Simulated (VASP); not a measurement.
# PrScO (Fmm2) in VASP: relaxation of cell and atoms with PBE

Aim: the relaxation of cell and atoms of PrScO with PBE.

Program: VASP 6.6.1. These are calculated values, not measurements. Logs are shortened: lines on timing, memory, paths and dates and some standing lists are left out, and cuts for length are marked.

## Step 1: The cell of the first run

It takes space group Fmm2 (No. 42, orthorhombic). The conventional cell has a = 3.318 Å, b = 4.712 Å, c = 14.092 Å, α = 90.00°, β = 90.00°, γ = 90.00°. Within 3.8 Å of Pr (site symmetry mm2) lie 6 Pr at 2.88 to 3.32 Å and 4 Sc at 2.89 to 3.34 Å and 4 O at 2.93 to 3.37 Å. Within 3.7 Å of Sc (site symmetry mm2) lie 4 O at 2.81 to 3.27 Å and 6 Sc at 2.88 to 3.32 Å and 4 Pr at 2.89 to 3.34 Å. O (site symmetry mm2) has 4 Sc at 2.81 to 3.27 Å and 6 O at 2.88 to 3.32 Å and 4 Pr at 2.93 to 3.37 Å within 3.7 Å.

The cell was generated, and may not be a known phase.

## Step 2: Relaxation of cell and atoms, PBE

The input, INCAR:

```
SYSTEM = PrScO
  PREC = Accurate
  ENCUT = 600
  EDIFF = 1E-7
  ISMEAR = 0
  SIGMA = 0.2
  LREAL = .FALSE.
  LASPH = .TRUE.
  NELM = 200
  ALGO = Normal
  ISIF = 3
  LWAVE = .FALSE.
  LCHARG = .FALSE.
  GGA = PE
  IBRION = 2
  NSW = 36
  EDIFFG = -0.08
  GGA_COMPAT = .FALSE.
  NELMIN = 4
  LMAXMIX = 6
```

The input, KPOINTS:

```
regular mesh
0
G
  7 7 7
  0 0 0
```

The input, POSCAR:

```
PrScO
1.0
    0.0000000000      2.3560825100      7.0460642100
    1.6592040600      0.0000000000      7.0460642100
    1.6592040600      2.3560825100      0.0000000000
Pr Sc O
1 1 1
Direct
    0.3321510000      0.3321510000      0.6678490000
    0.6642959700      0.6642959700      0.3357040300
    0.0035510000      0.0035510000      0.9964490000
```

Potentials or basis: VASP PAW PBE potentials, release 64 (Pr_3, Sc_sv, O), 4f in core.

Command:

```
$ cat potpaw_PBE.64/Pr_3/POTCAR potpaw_PBE.64/Sc_sv/POTCAR potpaw_PBE.64/O/POTCAR > POTCAR
$ mpirun -np 1 vasp_std > vasp.out
```

OUTCAR:

```text
SYSTEM = PrScO
   PREC = Accurate
   ENCUT = 600
   EDIFF = 1E-7
   ISMEAR = 0
   LREAL = .FALSE.
   LASPH = .TRUE.
   NELM = 200
   ISIF = 3
   GGA = PE
   IBRION = 2
   NSW = 36
   EDIFFG = -0.08
   NELMIN = 4

 ion  position               nearest neighbor table
   1  0.332  0.332  0.668-   2 2.89   2 2.89   3 2.93   3 2.93   2 3.34   2 3.34
   2  0.664  0.664  0.336-   1 2.89   1 2.89   1 3.34   1 3.34
   3  0.004  0.004  0.996-   1 2.93   1 2.93

  LATTYP: Found a face centered orthorhombic cell.
 ALAT       =     3.3184081200
 B/A-ratio  =     1.4200076813
 C/A-ratio  =     4.2466531874

  Lattice vectors:

 A1 = (   0.0000000000,   2.3560825100,   7.0460642100)
 A2 = (   1.6592040600,   0.0000000000,   7.0460642100)
 A3 = (   1.6592040600,   2.3560825100,   0.0000000000)

Analysis of symmetry for initial positions (statically):
=====================================================================
 Subroutine PRICEL returns:
 Original cell was already a primitive cell.

 Routine SETGRP: Setting up the symmetry group for a
 face centered orthorhombic supercell.

 Subroutine GETGRP returns: Found  4 space group operations
 (whereof  4 operations were pure point group operations)
 out of a pool of  8 trial point group operations.

The static configuration has the point symmetry C_2v.

Analysis of symmetry for dynamics (positions and initial velocities):
=====================================================================
 Subroutine PRICEL returns:
 Original cell was already a primitive cell.

 Routine SETGRP: Setting up the symmetry group for a
 face centered orthorhombic supercell.

 Subroutine GETGRP returns: Found  4 space group operations
 (whereof  4 operations were pure point group operations)
 out of a pool of  8 trial point group operations.

The dynamic configuration has the point symmetry C_2v.

 Subroutine INISYM returns: Found  4 space group operations
 (whereof  4 operations are pure point group operations),
 and found     1 'primitive' translations

----------------------------------------------------------------------------------------

                                     Primitive cell

  volume of cell :      55.0893

  direct lattice vectors                    reciprocal lattice vectors
     0.000000000  2.356082510  7.046064210    -0.301349311  0.212216677  0.070961601
     1.659204060  0.000000000  7.046064210     0.301349311 -0.212216677  0.070961601
     1.659204060  2.356082510  0.000000000     0.301349311  0.212216677 -0.070961601

  length of vectors
     7.429545453  7.238782975  2.881680570     0.375343674  0.375343674  0.375343674

  position of ions in fractional coordinates (direct lattice)
     0.332151000  0.332151000  0.667849000
     0.664295970  0.664295970  0.335704030
     0.003551000  0.003551000  0.996449000

  ion indices of the primitive-cell ions
   primitive index   ion index
                 1           1
                 2           2
                 3           3

----------------------------------------------------------------------------------------

 KPOINTS: regular mesh

Automatic generation of k-mesh.
 Grid dimensions read from file:
 generate k-points for:    7    7    7

 Generating k-lattice:

  Cartesian coordinates                     Fractional coordinates (reciprocal lattice)
    -0.043049902  0.030316668  0.010137372     0.142857143  0.000000000  0.000000000
     0.043049902 -0.030316668  0.010137372     0.000000000  0.142857143  0.000000000
     0.043049902  0.030316668 -0.010137372     0.000000000  0.000000000  0.142857143

  Length of vectors
     0.053620525  0.053620525  0.053620525

  Shift w.r.t. Gamma in fractional coordinates (k-lattice)
     0.000000000  0.000000000  0.000000000

 Subroutine IBZKPT returns following result:
 ===========================================

 Found     64 irreducible k-points:

 Following reciprocal coordinates:
            Coordinates               Weight
  0.000000  0.000000  0.000000      1.000000
  0.142857  0.000000  0.000000      8.000000
  0.285714  0.000000  0.000000      8.000000
  0.428571  0.000000 -0.000000      8.000000
  0.142857  0.142857  0.000000      2.000000
  0.285714  0.142857  0.000000      8.000000
[... 16 lines left out ...]
  0.000000  0.142857  0.142857      2.000000
  0.285714  0.142857  0.142857      4.000000
 [... further k-points ...]
   k-points           NKPTS =     64   k-points in BZ     NKDIM =     64   number of bands    NBANDS=     18
   number of dos      NEDOS =    301   number of ions     NIONS =      3
   total plane-waves  NPLWV =  86400
   dimension x,y,z NGX =    60 NGY =   60 NGZ =   24
   dimension x,y,z NGXF=   120 NGYF=  120 NGZF=   48
   ions per type =               1   1   1
   NGX,Y,Z   is equivalent  to a cutoff of  13.43, 13.78, 13.85 a.u.
   NGXF,Y,Z  is equivalent  to a cutoff of  26.85, 27.56, 27.69 a.u.
 SYSTEM =  PrScO
   PREC   = accura    normal or accurate (medium, high low for compatibility)
   ISTART =      0    job   : 0-new  1-cont  2-samecut
   ICHARG =      2    charge: 1-file 2-atom 10-const
   ISPIN  =      1    spin polarized calculation?
   LNONCOLLINEAR =      F non collinear calculations
   LSORBIT =      F    spin-orbit coupling
   LASPH  =      T    aspherical Exc in radial PAW
   ENCUT  =  600.0 eV  44.10 Ry    6.64 a.u.  14.84 14.46  5.76*2*pi/ulx,y,z
   NELM   =    200;   NELMIN=  4; NELMDL= -5     # of ELM steps
   EDIFF  = 0.1E-06   stopping-criterion for ELM
   LREAL  =      F    real-space projection
   EDIFFG = -.8E-01   stopping-criterion for IOM
   NSW    =     36    number of steps for IOM
   IBRION =      2    ionic relax: 0-MD 1-quasi-New 2-CG
   NFREE  =      1    steps in history (QN), initial steepest desc. (CG)
   ISIF   =      3    stress and relaxation
   ISYM   =      2    0-nonsym 1-usesym 2-fastsym
   POTIM  = 0.5000    time-step for ionic-motion
   TEBEG  =    0.0;   TEEND  =   0.0 temperature during run
   PSTRESS=    0.0 pullay stress
   NELECT =      28.0000    total number of electrons
   NUPDOWN=      -1.0000    fix difference up-down
   EMIN   =  10.00;   EMAX   =-10.00  energy-range for DOS
   EFERMI =   0.00;   METHOD = LEGACY
   ISMEAR =     0;   SIGMA  =   0.20  broadening in eV -4-tet -1-fermi 0-gaus
   EFERMI_NEDOS =   21; number of points for ismear=-14 and -15
   IALGO  =     38    algorithm
   IMIX   =      4    mixing-type and parameters
     AMIX     =   0.40;   BMIX     =  1.00
     AMIX_MAG =   1.60;   BMIX_MAG =  1.00
  volume/ion in A,a.u.               =      18.36       123.92
  Fermi-wavevector in a.u.,A,eV,Ry     =   1.306487  2.468903 23.223910  1.706909
  Thomas-Fermi vector in A             =   2.437286
   LORBIT       =      0    0 simple, 1 ext, 2 COOP (PROOUT), +10 PAW based schemes
   GGA     = PE    functional components
   LHFCALC =     F    Hartree Fock is set to
   AEXX    =    0.0000 exact exchange contribution
   IVDW    =     0    specifies the selected vdW correction
   LEPSILON=     F    determine dielectric tensor
   LRPA    =     F    only Hartree local field effects (RPA)
 conjugate gradient relaxation of ions
 non-spin polarized calculation
 Gauss-broadening in eV      SIGMA  =   0.20
  energy-cutoff  :      600.00
  volume of cell :       55.09
 maximum number of plane-waves:      1862
   NGX = 29   NGY = 29   NGZ = 11

--------------------------------------- Ionic step        1  -------------------------------------------

 number of electron      28.0000000 magnetization

 Free energy of the ion-electron system (eV)
  ---------------------------------------------------
  ext. energy  EPLUGINS =         0.00000000
  ---------------------------------------------------
  free energy    TOTEN  =       -15.05729912 eV

  energy without entropy =      -14.98887665  energy(sigma->0) =      -15.02308788

------------------------ aborting loop because EDIFF is reached ----------------------------------------

  FORCE on cell =-STRESS in cart. coord.  units (eV):
  Direction    XX          YY          ZZ          XY          YZ          ZX
  --------------------------------------------------------------------------------------
  -------------------------------------------------------------------------------------
  Total        7.7892357     12.9476049     -7.0383135      0.0000000      0.0000000      0.0000000
  in kB      226.5366851    376.5590869   -204.6973890      0.0000000      0.0000000      0.0000000
  external PRESSURE =     132.7994610 kB  Pullay stress =       0.0000000 kB
[... 59 lines left out ...]
  energy  without entropy=      -19.2150613242  energy(sigma->0) =      -19.22954228

--------------------------------------- Ionic step        3  -------------------------------------------

 number of electron      27.9999998 magnetization

 E-fermi :   3.6395     XC(G=0):  -9.7907

 val. band max:        3.6359866021   @ k =   0.4286   0.1429   0.2857
 cond. band min:       3.6426487647   @ k =   0.4286   0.1429   0.0000
 fundamental gap:      0.0066621626
 Fermi energy:         3.6395099664

 k-point     1 :       0.0000    0.0000    0.0000
  band No.  band energies     occupation
      1     -46.6673      2.00000
      2     -32.7908      2.00000
      3     -25.2477      2.00000
      4     -25.2476      2.00000
      5     -25.2001      2.00000
      6     -15.1961      2.00000
[... 10 lines left out ...]
     17       4.8957      0.00000
     18       5.2186      0.00000
[... 466 lines left out ...]
      2     -32.7611      2.00000
      3     -25.2707      2.00000
      4     -25.2430      2.00000
      5     -25.2079      2.00000
      6     -15.1567      2.00000
[... 10 lines left out ...]
     17       5.0655      0.00000
     18       5.2450      0.00000

 [... further k-points ...]
[... 5 lines left out ...]
  --------------------------------------------------------------------------------------
  -------------------------------------------------------------------------------------
  Total       -6.6425686     -1.8711003     -3.3251008      0.0000000      0.0000000      0.0000000
  in kB     -154.8951051    -43.6313565    -77.5365469      0.0000000      0.0000000      0.0000000
  external PRESSURE =     -92.0210028 kB  Pullay stress =       0.0000000 kB
[... 18 lines left out ...]
  FREE ENERGIE OF THE ION-ELECTRON SYSTEM (eV)
  ---------------------------------------------------
  free  energy   TOTEN  =       -19.4498777682 eV

  energy  without entropy=      -19.4162659715  energy(sigma->0) =      -19.43307187

[... ionic steps 4 to 13 ...]

--------------------------------------- Ionic step       14  -------------------------------------------

 number of electron      28.0000001 magnetization

------------------------ aborting loop because EDIFF is reached ----------------------------------------

  FORCE on cell =-STRESS in cart. coord.  units (eV):
  Direction    XX          YY          ZZ          XY          YZ          ZX
  --------------------------------------------------------------------------------------
  -------------------------------------------------------------------------------------
  Total        0.0086299     -0.1446985      0.0564338      0.0000000      0.0000000      0.0000000
  in kB        0.2205847     -3.6985882      1.4424852      0.0000000      0.0000000      0.0000000
  external PRESSURE =      -0.6785061 kB  Pullay stress =       0.0000000 kB
[... 59 lines left out ...]
  energy  without entropy=      -20.5179748731  energy(sigma->0) =      -20.53790434

--------------------------------------- Ionic step       16  -------------------------------------------

 number of electron      28.0000000 magnetization

 Free energy of the ion-electron system (eV)
  ---------------------------------------------------
  ext. energy  EPLUGINS =         0.00000000
  ---------------------------------------------------
  free energy    TOTEN  =       -20.55884099 eV

  energy without entropy =      -20.51958538  energy(sigma->0) =      -20.53921318

 E-fermi :   4.5446     XC(G=0): -10.1634

 val. band max:        4.5182394402   @ k =  -0.4286   0.1429  -0.0000
 cond. band min:       4.5459153647   @ k =   0.4286  -0.1429   0.2857
 fundamental gap:      0.0276759245
 Fermi energy:         4.5446048266

 k-point     1 :       0.0000    0.0000    0.0000
  band No.  band energies     occupation
      1     -45.6640      2.00000
      2     -31.8833      2.00000
      3     -24.3807      2.00000
      4     -24.2763      2.00000
      5     -24.1205      2.00000
      6     -15.0377      2.00000
[... 10 lines left out ...]
     17       6.0410      0.00000
     18       6.5326      0.00000
[... 466 lines left out ...]
      2     -31.8366      2.00000
      3     -24.3727      2.00000
      4     -24.3156      2.00000
      5     -24.1297      2.00000
      6     -14.9986      2.00000
[... 10 lines left out ...]
     17       5.9257      0.00000
     18       6.3663      0.00000

 [... further k-points ...]
[... 5 lines left out ...]
  --------------------------------------------------------------------------------------
  -------------------------------------------------------------------------------------
  Total       -0.1099295     -0.0887938     -0.1146549      0.0000000      0.0000000      0.0000000
  in kB       -2.8117960     -2.2711815     -2.9326609      0.0000000      0.0000000      0.0000000
  external PRESSURE =      -2.6718795 kB  Pullay stress =       0.0000000 kB
[... 18 lines left out ...]
  FREE ENERGIE OF THE ION-ELECTRON SYSTEM (eV)
  ---------------------------------------------------
  free  energy   TOTEN  =       -20.5588409915 eV

  energy  without entropy=      -20.5195853766  energy(sigma->0) =      -20.53921318

 reached required accuracy - stopping structural energy minimisation
```

It took 22 min on 1 thread of Intel Xeon Platinum 8488C (Sapphire Rapids), shared host; peak memory 0.39 GiB.

What came out:

| Quantity | Value |
| --- | --- |
| Free energy | -20.5588 eV |
| Relaxed volume | 20.88 Å³/atom |
| Relaxed cell | a = 7.007 Å, b = 6.576 Å, c = 3.384 Å, α = 82.76°, β = 68.61°, γ = 28.63° |
| Space group after relaxing (to 0.1 Å) | Fmm2 (No. 42) |
| Energy gained by relaxing | 1833.8 meV/atom |
| Ionic steps | 16 |
| Pressure after relaxing | -0.3 GPa |
| Largest force after relaxing | 0.021 eV/Å |
| Band gap on the k mesh | zero (bands 14 and 15 overlap by 0.33 eV) |

Forces in eV/Å, atoms in the order of the input:
```
Pr   0.000  0.000  0.003
Sc   0.000  0.000 -0.021
O    0.000  0.000  0.017
```

Step by step:
| step | energy change (eV) | largest force (eV/Å) | pressure (GPa) | volume (Å³) |
| --- | --- | --- | --- | --- |
| 1 | 0.0000 | 5.1883 | 13.28 | 55.09 |
| 2 | -4.1867 | 3.0374 | -7.67 | 66.42 |
| 3 | -4.3926 | 2.2405 | -9.20 | 68.71 |
| 4 | -5.0164 | 1.2590 | 4.63 | 58.24 |
| 5 | -5.0612 | 1.0894 | 0.53 | 60.11 |
| 6 | -5.2902 | 0.9849 | 1.61 | 59.61 |
| 7 | -5.3828 | 0.5552 | 7.01 | 58.29 |
| 8 | -5.4204 | 0.4852 | 4.22 | 58.86 |
| 9 | -5.4219 | 0.4705 | 4.79 | 58.73 |
| 10 | -5.4532 | 0.5162 | -2.90 | 64.90 |
| 11 | -5.4871 | 0.3243 | -0.06 | 62.16 |
| 12 | -5.4871 | 0.3230 | 0.02 | 62.09 |
| 13 | -5.4982 | 0.1352 | -0.06 | 62.57 |
| 14 | -5.4986 | 0.1495 | -0.07 | 62.68 |
| 15 | -5.5005 | 0.0849 | -0.16 | 62.66 |
| 16 | -5.5015 | 0.0208 | -0.27 | 62.64 |

Final structure:
```cif
data_structure
_symmetry_space_group_name_H-M 'P 1'
_symmetry_Int_Tables_number 1
_cell_length_a 7.0066
_cell_length_b 6.5762
_cell_length_c 3.3843
_cell_angle_alpha 82.762
_cell_angle_beta 68.607
_cell_angle_gamma 28.631
_cell_volume 62.64
loop_
_atom_site_label
_atom_site_type_symbol
_atom_site_fract_x
_atom_site_fract_y
_atom_site_fract_z
_atom_site_occupancy
Pr1 Pr 0.35662 0.35662 0.64338 1
Sc1 Sc 0.61843 0.61843 0.38157 1
O1 O 0.02494 0.02494 0.97506 1
```

Levels at points of the mesh, in eV from the Fermi level:
| k point | band 10 | band 11 | band 12 | band 13 | band 14 | band 15 | band 16 | band 17 | band 18 |
| --- | --- | --- | --- | --- | --- | --- | --- | --- | --- |
| (0.00, 0.00, 0.00) | -5.65 | -5.01 | -3.71 | -3.04 | -1.21 | 0.12 | 1.12 | 1.50 | 1.99 |

Caveat: a cell axis changed by over 15 % at a fixed basis, so the end point is rough; spin-orbit coupling is left out, which moves the levels of the heavy elements; the 4f electrons are frozen in the core, so they carry no moment and show no levels; the run has no spin polarisation.

The gap in the log of VASP goes by the Fermi energy; the results here count the filled bands.